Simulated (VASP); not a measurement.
Wanted: the native input for a VASP 6.6.1 run.

* Task: relaxation of the atoms
* Functional: PBEsol
* Potentials or basis: VASP PAW PBE potentials, release 64 (Cd, S)
* Cutoff: 450 eV
* k mesh: 6 × 6 × 4
* Occupations: gaussian, width 0.02 eV
* Spin: no spin polarisation
* Dipole correction: no
* Further INCAR settings: ALGO = Normal; EDIFF = 1e-07; IBRION = 2; EDIFFG = -0.002; NSW = 60

The structure of CdS lies in POSCAR:

```
CdS
1.0
    4.2859173375      0.0000000000      0.0000000000
   -2.1429586687      3.7117132928      0.0000000000
    0.0000000000      0.0000000000      6.5511378208
Cd S
2 2
Direct
    0.3333333333      0.6666666667      0.0001621473
    0.6666666667      0.3333333333      0.5001621473
    0.3333333333      0.6666666667      0.3768378527
    0.6666666667      0.3333333333      0.8768378527
```

This cell differs from its parent crystal: strained cell.

The input as run:

INCAR

```
PREC = Accurate ; ENCUT = 450
EDIFF = 1E-7 ; ISMEAR = 0
SIGMA = 0.02 ; LREAL = False
LASPH = True ; NELM = 120
ALGO = Normal ; ISIF = 2
LWAVE = False ; LCHARG = False
GGA = PS ; IBRION = 2
NSW = 60 ; EDIFFG = -0.002
GGA_COMPAT = False ; NELMIN = 4
```

KPOINTS

```
regular mesh
0
Gamma
  6 6 4
```

Potentials or basis: VASP PAW PBE potentials, release 64 (Cd, S).

The run is started by

```sh
$ cat potpaw_PBE.64/Cd/POTCAR potpaw_PBE.64/S/POTCAR > POTCAR
$ mpirun -np 1 vasp_std > vasp.out
```

Results of the run:

* Energy gained by relaxing: 9.6 meV/atom
* Ionic steps: 3
* Pressure after relaxing: -2.8 GPa
* Band gap on the k mesh: 0.94 eV

Caveat: the cell differs from its parent crystal (strained cell); the PAW data sets were made with another functional, which shifts forces and pressure a little.

Run time: 72 s on 1 thread of AMD EPYC 9755 128-Core Processor (shared host), peak memory 0.18 GiB.
